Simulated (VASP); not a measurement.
# MoF (P4/mmm) in VASP: notebook

MoF is run at these levels: PBE; tasks: single point, relaxation of cell and atoms.

All numbers are computed with VASP 6.6.1; they aren't measurements. Logs are shortened: lines on timing, memory, paths and dates and some standing lists are left out, and cuts for length are marked.

### 1 The cell of the first run

Symmetry: P4/mmm, No. 123, tetragonal system. Conventional cell: a = 3.263 Å, b = 3.263 Å, c = 2.436 Å, α = 90.00°, β = 90.00°, γ = 90.00°. Within 3.3 Å of Mo (site symmetry 4/mmm) lie 6 Mo at 2.44 to 3.26 Å and 8 F at 2.61 Å. F (site symmetry 4/mmm) has 6 F at 2.44 to 3.26 Å and 8 Mo at 2.61 Å within 3.3 Å.

The cell was generated, and may not be a known phase.

### 2 Single point, PBE

File INCAR:

```
  PREC = Accurate
  ENCUT = 520
  EDIFF = 1E-6
  ISMEAR = 0
  SIGMA = 0.1
  LREAL = F
  LASPH = T
  NELM = 80
  ALGO = Normal
  ISIF = 2
  LWAVE = F
  LCHARG = F
  GGA = PE
  NBANDS = 18
```

File KPOINTS:

```
Automatic mesh
0
Gamma
  18 18 22
```

File POSCAR:

```
MoF
1.0
    3.2627047654      0.0000000000      0.0000000000
    0.0000000000      3.2627047654      0.0000000000
    0.0000000000      0.0000000000      2.4358075706
Mo F
1 1
Direct
    0.0000000000      0.0000000000      0.0000000000
    0.5000000000      0.5000000000      0.5000000000
```

Potentials or basis: VASP PAW PBE potentials, release 64 (Mo_sv, F).

On the command line:

```sh
$ cat potpaw_PBE.64/Mo_sv/POTCAR potpaw_PBE.64/F/POTCAR > POTCAR
$ mpirun -np 1 vasp_std > vasp.out
```

OUTCAR:

```text
PREC = Accurate
   ENCUT = 520
   EDIFF = 1E-6
   ISMEAR = 0
   LREAL = F
   LASPH = T
   NELM = 80
   ISIF = 2
   GGA = PE

 ion  position               nearest neighbor table
   1  0.000  0.000  0.000-   2 2.61   2 2.61   2 2.61   2 2.61   2 2.61   2 2.61   2 2.61   2 2.61

   2  0.500  0.500  0.500-   1 2.61   1 2.61   1 2.61   1 2.61   1 2.61   1 2.61   1 2.61   1 2.61

  LATTYP: Found a simple tetragonal cell.
 ALAT       =     3.2627047654
 C/A-ratio  =     0.7465608278

  Lattice vectors:

 A1 = (   3.2627047654,   0.0000000000,   0.0000000000)
 A2 = (   0.0000000000,   3.2627047654,   0.0000000000)
 A3 = (   0.0000000000,   0.0000000000,   2.4358075706)

Analysis of symmetry for initial positions (statically):
=====================================================================
 Subroutine PRICEL returns:
 Original cell was already a primitive cell.

 Routine SETGRP: Setting up the symmetry group for a
 simple tetragonal supercell.

 Subroutine GETGRP returns: Found 16 space group operations
 (whereof 16 operations were pure point group operations)
 out of a pool of 16 trial point group operations.

The static configuration has the point symmetry D_4h.

Analysis of symmetry for dynamics (positions and initial velocities):
=====================================================================
 Subroutine PRICEL returns:
 Original cell was already a primitive cell.

 Routine SETGRP: Setting up the symmetry group for a
 simple tetragonal supercell.

 Subroutine GETGRP returns: Found 16 space group operations
 (whereof 16 operations were pure point group operations)
 out of a pool of 16 trial point group operations.

The dynamic configuration has the point symmetry D_4h.

 Subroutine INISYM returns: Found 16 space group operations
 (whereof 16 operations are pure point group operations),
 and found     1 'primitive' translations

----------------------------------------------------------------------------------------

                                     Primitive cell

  volume of cell :      25.9298

  direct lattice vectors                    reciprocal lattice vectors
     3.262704765  0.000000000  0.000000000     0.306494173  0.000000000  0.000000000
     0.000000000  3.262704765  0.000000000     0.000000000  0.306494173  0.000000000
     0.000000000  0.000000000  2.435807571     0.000000000  0.000000000  0.410541462

  length of vectors
     3.262704765  3.262704765  2.435807571     0.306494173  0.306494173  0.410541462

  position of ions in fractional coordinates (direct lattice)
     0.000000000  0.000000000  0.000000000
     0.500000000  0.500000000  0.500000000

  ion indices of the primitive-cell ions
   primitive index   ion index
                 1           1
                 2           2

----------------------------------------------------------------------------------------

 KPOINTS: Automatic mesh

Automatic generation of k-mesh.
 Grid dimensions read from file:
 generate k-points for:   18   18   22

 Generating k-lattice:

  Cartesian coordinates                     Fractional coordinates (reciprocal lattice)
     0.017027454  0.000000000  0.000000000     0.055555556  0.000000000  0.000000000
     0.000000000  0.017027454  0.000000000     0.000000000  0.055555556  0.000000000
     0.000000000  0.000000000  0.018660976     0.000000000  0.000000000  0.045454545

  Length of vectors
     0.017027454  0.017027454  0.018660976

  Shift w.r.t. Gamma in fractional coordinates (k-lattice)
     0.000000000  0.000000000  0.000000000

 Subroutine IBZKPT returns following result:
 ===========================================

 Found    660 irreducible k-points:

 Following reciprocal coordinates:
            Coordinates               Weight
  0.000000  0.000000  0.000000      1.000000
  0.055556  0.000000  0.000000      4.000000
  0.111111  0.000000  0.000000      4.000000
  0.166667  0.000000  0.000000      4.000000
  0.222222  0.000000  0.000000      4.000000
  0.277778  0.000000  0.000000      4.000000
[... 16 lines left out ...]
  0.277778  0.111111  0.000000      8.000000
  0.333333  0.111111  0.000000      8.000000
 [... further k-points ...]
   k-points           NKPTS =    660   k-points in BZ     NKDIM =    660   number of bands    NBANDS=     18
   number of dos      NEDOS =    301   number of ions     NIONS =      2
   total plane-waves  NPLWV =  10368
   dimension x,y,z NGX =    24 NGY =   24 NGZ =   18
   dimension x,y,z NGXF=    48 NGYF=   48 NGZF=   36
   ions per type =               1   1
   NGX,Y,Z   is equivalent  to a cutoff of  12.23, 12.23, 12.29 a.u.
   NGXF,Y,Z  is equivalent  to a cutoff of  24.46, 24.46, 24.57 a.u.
 SYSTEM =  unknown system
   PREC   = accura    normal or accurate (medium, high low for compatibility)
   ISTART =      0    job   : 0-new  1-cont  2-samecut
   ICHARG =      2    charge: 1-file 2-atom 10-const
   ISPIN  =      1    spin polarized calculation?
   LNONCOLLINEAR =      F non collinear calculations
   LSORBIT =      F    spin-orbit coupling
   LASPH  =      T    aspherical Exc in radial PAW
   ENCUT  =  520.0 eV  38.22 Ry    6.18 a.u.   6.07  6.07  4.53*2*pi/ulx,y,z
   NELM   =     80;   NELMIN=  2; NELMDL= -5     # of ELM steps
   EDIFF  = 0.1E-05   stopping-criterion for ELM
   LREAL  =      F    real-space projection
   EDIFFG = 0.1E-04   stopping-criterion for IOM
   NSW    =      0    number of steps for IOM
   IBRION =     -1    ionic relax: 0-MD 1-quasi-New 2-CG
   NFREE  =      0    steps in history (QN), initial steepest desc. (CG)
   ISIF   =      2    stress and relaxation
   ISYM   =      2    0-nonsym 1-usesym 2-fastsym
   POTIM  = 0.5000    time-step for ionic-motion
   TEBEG  =    0.0;   TEEND  =   0.0 temperature during run
   PSTRESS=    0.0 pullay stress
   NELECT =      21.0000    total number of electrons
   NUPDOWN=      -1.0000    fix difference up-down
   EMIN   =  10.00;   EMAX   =-10.00  energy-range for DOS
   EFERMI =   0.00;   METHOD = LEGACY
   ISMEAR =     0;   SIGMA  =   0.10  broadening in eV -4-tet -1-fermi 0-gaus
   EFERMI_NEDOS =   21; number of points for ismear=-14 and -15
   IALGO  =     38    algorithm
   IMIX   =      4    mixing-type and parameters
     AMIX     =   0.40;   BMIX     =  1.00
     AMIX_MAG =   1.60;   BMIX_MAG =  1.00
  volume/ion in A,a.u.               =      12.96        87.49
  Fermi-wavevector in a.u.,A,eV,Ry     =   1.525979  2.883681 31.682668  2.328610
  Thomas-Fermi vector in A             =   2.634075
   LORBIT       =      0    0 simple, 1 ext, 2 COOP (PROOUT), +10 PAW based schemes
   GGA     = PE    functional components
   LHFCALC =     F    Hartree Fock is set to
   AEXX    =    0.0000 exact exchange contribution
   IVDW    =     0    specifies the selected vdW correction
   LEPSILON=     F    determine dielectric tensor
   LRPA    =     F    only Hartree local field effects (RPA)
 non-spin polarized calculation
 Gauss-broadening in eV      SIGMA  =   0.10
  energy-cutoff  :      520.00
  volume of cell :       25.93
 maximum number of plane-waves:       713
   NGX = 13   NGY = 13   NGZ =  9

 number of electron      20.9999984 magnetization

 Free energy of the ion-electron system (eV)
  ---------------------------------------------------
  ext. energy  EPLUGINS =         0.00000000
  ---------------------------------------------------
  free energy    TOTEN  =       -12.22611174 eV

  energy without entropy =      -12.21611220  energy(sigma->0) =      -12.22111197

 E-fermi :   8.7723     XC(G=0): -12.0963

 val. band max:        8.7688025078   @ k =   0.2778   0.2778   0.1364
 cond. band min:       8.7731401037   @ k =   0.2222   0.2222   0.1818
 fundamental gap:      0.0043375959
 Fermi energy:         8.7723142119

 k-point     1 :       0.0000    0.0000    0.0000
  band No.  band energies     occupation
      1     -52.5221      2.00000
      2     -26.5531      2.00000
      3     -26.5531      2.00000
      4     -25.1977      2.00000
      5     -16.2237      2.00000
      6       2.5353      2.00000
[... 10 lines left out ...]
     17      24.0151      0.00000
     18      26.8829      0.00000

 k-point     2 :       0.0556    0.0000    0.0000
  band No.  band energies     occupation
      1     -52.5217      2.00000
      2     -26.5597      2.00000
      3     -26.5526      2.00000
      4     -25.1974      2.00000
      5     -16.2170      2.00000
      6       2.4299      2.00000
[... 10 lines left out ...]
     17      24.2153      0.00000
     18      26.5948      0.00000

 k-point     3 :       0.1111    0.0000    0.0000
  band No.  band energies     occupation
      1     -52.5205      2.00000
      2     -26.5784      2.00000
      3     -26.5510      2.00000
      4     -25.1966      2.00000
      5     -16.1976      2.00000
      6       2.1598      2.00000
[... 10 lines left out ...]
     17      24.4987      0.00000
     18      26.1310      0.00000

 k-point     4 :       0.1667    0.0000    0.0000
  band No.  band energies     occupation
      1     -52.5187      2.00000
      2     -26.6070      2.00000
      3     -26.5486      2.00000
      4     -25.1953      2.00000
      5     -16.1681      2.00000
      6       1.8104      2.00000
[... 10 lines left out ...]
     17      24.4112      0.00000
     18      25.9934      0.00000

 k-point     5 :       0.2222    0.0000    0.0000
  band No.  band energies     occupation
      1     -52.5166      2.00000
      2     -26.6419      2.00000
      3     -26.5456      2.00000
      4     -25.1937      2.00000
      5     -16.1323      2.00000
      6       1.4474      2.00000
[... 10 lines left out ...]
     17      23.9599      0.00000
     18      26.1820      0.00000

 k-point     6 :       0.2778    0.0000    0.0000
  band No.  band energies     occupation
      1     -52.5142      2.00000
      2     -26.6787      2.00000
      3     -26.5424      2.00000
      4     -25.1920      2.00000
      5     -16.0941      2.00000
      6       1.1124      2.00000
[... 10 lines left out ...]
     17      23.4427      0.00000
     18      26.4015      0.00000

 k-point     7 :       0.3333    0.0000    0.0000
  band No.  band energies     occupation
      1     -52.5120      2.00000
      2     -26.7130      2.00000
      3     -26.5394      2.00000
      4     -25.1904      2.00000
      5     -16.0583      2.00000
      6       0.8309      2.00000
[... 10 lines left out ...]
     17      22.9848      0.00000
     18      26.5378      0.00000

 k-point     8 :       0.3889    0.0000    0.0000
  band No.  band energies     occupation
      1     -52.5102      2.00000
      2     -26.7409      2.00000
      3     -26.5369      2.00000
      4     -25.1891      2.00000
      5     -16.0290      2.00000
      6       0.6195      2.00000
[... 10 lines left out ...]
     17      22.6332      0.00000
     18      26.5814      0.00000
[... 229 lines left out ...]
     17      22.4193      0.00000
     18      26.6046      0.00000

 k-point    20 :       0.1111    0.1111    0.0000
  band No.  band energies     occupation
      1     -52.5190      2.00000
      2     -26.5789      2.00000
      3     -26.5728      2.00000
      4     -25.1954      2.00000
      5     -16.1757      2.00000
      6       1.9761      2.00000
[... 10 lines left out ...]
     17      25.1642      0.00000
     18      25.5668      0.00000

 k-point    21 :       0.1667    0.1111    0.0000
  band No.  band energies     occupation
      1     -52.5172      2.00000
      2     -26.6046      2.00000
      3     -26.5725      2.00000
      4     -25.1941      2.00000
      5     -16.1507      2.00000
      6       1.7249      2.00000
[... 10 lines left out ...]
     17      24.9314      0.00000
     18      25.7959      0.00000

 k-point    22 :       0.2222    0.1111    0.0000
  band No.  band energies     occupation
      1     -52.5150      2.00000
      2     -26.6387      2.00000
      3     -26.5692      2.00000
      4     -25.1926      2.00000
      5     -16.1203      2.00000
      6       1.4327      2.00000
[... 10 lines left out ...]
     17      24.3610      0.00000
     18      26.3001      0.00000

 k-point    23 :       0.2778    0.1111    0.0000
  band No.  band energies     occupation
      1     -52.5127      2.00000
      2     -26.6749      2.00000
      3     -26.5655      2.00000
      4     -25.1909      2.00000
      5     -16.0879      2.00000
      6       1.1504      2.00000
[... 10 lines left out ...]
     17      23.8161      0.00000
     18      26.6809      0.00000

 k-point    24 :       0.3333    0.1111    0.0000
  band No.  band energies     occupation
      1     -52.5105      2.00000
      2     -26.7086      2.00000
      3     -26.5621      2.00000
      4     -25.1893      2.00000
      5     -16.0574      2.00000
      6       0.9081      2.00000
[... 10 lines left out ...]
     17      23.3433      0.00000
     18      26.8505      0.00000

 [... further k-points ...]

------------------------ aborting loop because EDIFF is reached ----------------------------------------

  FORCE on cell =-STRESS in cart. coord.  units (eV):
  Direction    XX          YY          ZZ          XY          YZ          ZX
  --------------------------------------------------------------------------------------
  -------------------------------------------------------------------------------------
  Total       -0.0132501     -0.0132501      0.0785505      0.0000000      0.0000000      0.0000000
  in kB       -0.8187109     -0.8187109      4.8535691      0.0000000      0.0000000      0.0000000
  external PRESSURE =       1.0720491 kB  Pullay stress =       0.0000000 kB

 VOLUME and BASIS-vectors are now :
 -----------------------------------------------------------------------------
  energy-cutoff  :      520.00
  volume of cell :       25.93
      direct lattice vectors                 reciprocal lattice vectors
     3.262704765  0.000000000  0.000000000     0.306494173  0.000000000  0.000000000
     0.000000000  3.262704765  0.000000000     0.000000000  0.306494173  0.000000000
     0.000000000  0.000000000  2.435807571     0.000000000  0.000000000  0.410541462

 POSITION                                       TOTAL-FORCE (eV/Angst)
 -----------------------------------------------------------------------------------
      0.00000      0.00000      0.00000         0.000000      0.000000      0.000000
      1.63135      1.63135      1.21790         0.000000      0.000000      0.000000
 -----------------------------------------------------------------------------------
    total drift:                                0.000000      0.000000     -0.000000

  FREE ENERGIE OF THE ION-ELECTRON SYSTEM (eV)
  ---------------------------------------------------
  free  energy   TOTEN  =       -12.2261117419 eV

  energy  without entropy=      -12.2161121953  energy(sigma->0) =      -12.22111197
```

Wall time 50 s (1 thread of Intel Xeon 6975P-C (Granite Rapids), shared host); peak memory 0.37 GiB.

What came out:

```yaml
Free_energy: -12.2261 eV
Pressure: 0.1 GPa
Band_gap_on_the_k_mesh: zero (an odd number of electrons rules out a gap without spin polarisation)
```

Levels at points of the mesh, in eV from the Fermi level:
```
           k point  band 8  band 9  band 10  band 11  band 12  band 13  band 14  band 15
(0.00, 0.00, 0.00)   -4.34   -4.14    -3.11    -1.93     0.45     3.28     3.28    13.19
(0.50, 0.00, 0.00)   -4.42   -3.83    -0.51     1.29     3.01     3.03     3.35     4.97
(0.50, 0.50, 0.00)   -4.28   -3.88    -0.86     1.49     2.75     2.75     5.72     6.21
(0.00, 0.00, 0.50)   -6.27   -1.21    -0.83    -0.83     1.46     1.82     5.03    10.42
(0.50, 0.00, 0.50)   -5.61   -3.16    -1.95    -1.00     0.45     3.51     8.56     9.24
(0.50, 0.50, 0.50)   -7.58   -0.79    -0.79     1.40     2.23     4.73     7.52     7.52
```

Caveat: an odd number of electrons without spin polarisation forces a metal; a magnetic or distorted state may lie lower.

[end of part 1 of 2]
